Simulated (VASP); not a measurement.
# Cs7MnSn8I24 (a cell with a defect): single point with PBEsol

The system is Cs7MnSn8I24 (a cell with a defect).

```xyz
40
Lattice="12.3145 0.0000 0.0000 0.0000 12.3145 0.0000 0.0000 0.0000 12.3145" Properties=species:S:1:pos:R:3 pbc="T T T"
Cs   12.2079   12.1418    0.0002
Cs   12.2839   12.2279    6.2789
Cs    0.6092    6.3643   12.2536
Cs    0.2789    6.2360    6.2042
Cs    6.2594    0.0316   12.2202
Cs    5.9195    0.0171    6.6150
Cs    6.4448    6.2163   11.6297
Mn    4.8245    4.1852    2.6844
Sn    2.7330    3.1568    3.4985
Sn    3.1697    3.1482    9.5094
Sn    3.2466    9.4707    3.1504
Sn    3.2224    9.3144    9.3070
Sn    9.0082    3.1421    3.1750
Sn    9.3426    3.1113    9.3059
Sn    9.3301    9.3761    3.1691
Sn    9.3814    9.2475    9.2859
I     4.0705    3.4793    0.2268
I     2.5533    2.9060    6.5769
I     3.4248    9.2867    0.0668
I     2.9559    9.5653    6.2410
I     8.8662    2.9863    0.1053
I     9.7464    3.0394    6.2643
I     9.1846    9.2702    0.0818
I     9.6388    9.1839    6.2303
I    11.9710    4.1984    2.9489
I     0.1311    3.0601   10.0553
I     0.0826    8.8751    2.9846
I     0.1483    9.3932    9.5118
I     6.0664    2.0077    3.3057
I     6.2976    3.1464    8.9164
I     6.2531   10.0994    3.3070
I     6.3087    9.3343    9.1860
I     2.3986    0.1299    3.0226
I     3.2749    0.0738    9.6199
I     3.3195    6.3323    2.9549
I     3.0969    6.2448    9.2205
I     9.8509   12.2774    3.1466
I     9.3665    0.0182    9.3041
I     7.0557    5.5323    3.1681
I     9.6310    6.1814    9.3896
```

```json
{
 "Program": "VASP 6.6.1",
 "Task": "single point",
 "Functional": "PBEsol",
 "Potentials or basis": "VASP PAW PBE potentials, release 64 (Cs_sv, Mn_pv, Sn_d, I)",
 "Cutoff": "520 eV",
 "k mesh": "1 × 1 × 1, shifted",
 "Occupations": "fermi-dirac, width 0.05 eV",
 "Spin": "collinear spin, ferromagnetic start",
 "Fixed moment": "1 μB",
 "Dipole correction": "no",
 "Charge": "-1",
 "Further INCAR settings": "LREAL = Auto; ALGO = Normal; EDIFF = 1e-06; NBANDS = 208; ISYM = 0; NELECT = 357.0"
}
```

```yaml
Largest_force: 0.168 eV/Å
Net_moment: 1.00 μB per cell
Site_moments: Cs -0.00, +0.00 (each value once); Mn +1.99; Sn -0.30, -0.04, -0.05, -0.01, -0.03, -0.00 (each value once); I -0.02, -0.00, -0.03 (each value once) μB
Valence_electrons_inside_the_program's_atomic_spheres: Cs 6.56; Mn 11.71; Sn 12.20, 12.07, 12.05, 12.04, 12.06 (each value once); I 4.31, 4.30, 4.29 (each value once)
```

Forces in eV/Å, atoms in the order of the input:
```
Cs   0.003 -0.001  0.004
Cs  -0.001  0.004  0.008
Cs  -0.008 -0.007 -0.004
Cs  -0.004  0.004  0.011
Cs   0.004 -0.003 -0.003
Cs   0.003 -0.002  0.006
Cs   0.000  0.012 -0.005
Mn   0.139  0.093 -0.002
Sn  -0.049 -0.017  0.054
Sn   0.013  0.011 -0.001
Sn  -0.012  0.016 -0.010
Sn   0.008  0.011 -0.001
Sn   0.040 -0.018 -0.009
Sn   0.008 -0.008 -0.025
Sn  -0.006  0.008 -0.006
Sn   0.010  0.007  0.009
I   -0.021 -0.038 -0.044
I    0.013  0.012 -0.017
I   -0.005 -0.004  0.012
I    0.001 -0.002 -0.011
I   -0.010 -0.004  0.004
I   -0.002  0.009  0.006
I   -0.009 -0.014 -0.002
I   -0.007  0.005  0.006
I   -0.006  0.006 -0.026
I    0.006 -0.008  0.015
I    0.003 -0.009 -0.009
I    0.008 -0.012 -0.009
I    0.012 -0.051  0.018
I   -0.002 -0.008  0.023
I   -0.005 -0.005  0.000
I   -0.009  0.000 -0.004
I   -0.003 -0.026 -0.022
I   -0.008  0.005  0.000
I   -0.045 -0.015  0.033
I    0.002 -0.002  0.011
I   -0.010  0.015 -0.003
I   -0.008 -0.002 -0.006
I   -0.046  0.026 -0.005
I    0.003  0.011  0.005
```

It took 11 min on 1 × NVIDIA H100 80GB with 1 thread of AMD EPYC 7R13 Processor (Zen 3) (shared host), peak memory 3.6 GiB.

Caveat: the cell carries a net charge on a neutralising background, which shifts energy and pressure; the PAW data sets were made with another functional, which shifts forces and pressure a little; the total moment is fixed, so each spin has its own Fermi level and the state may be an excited one.
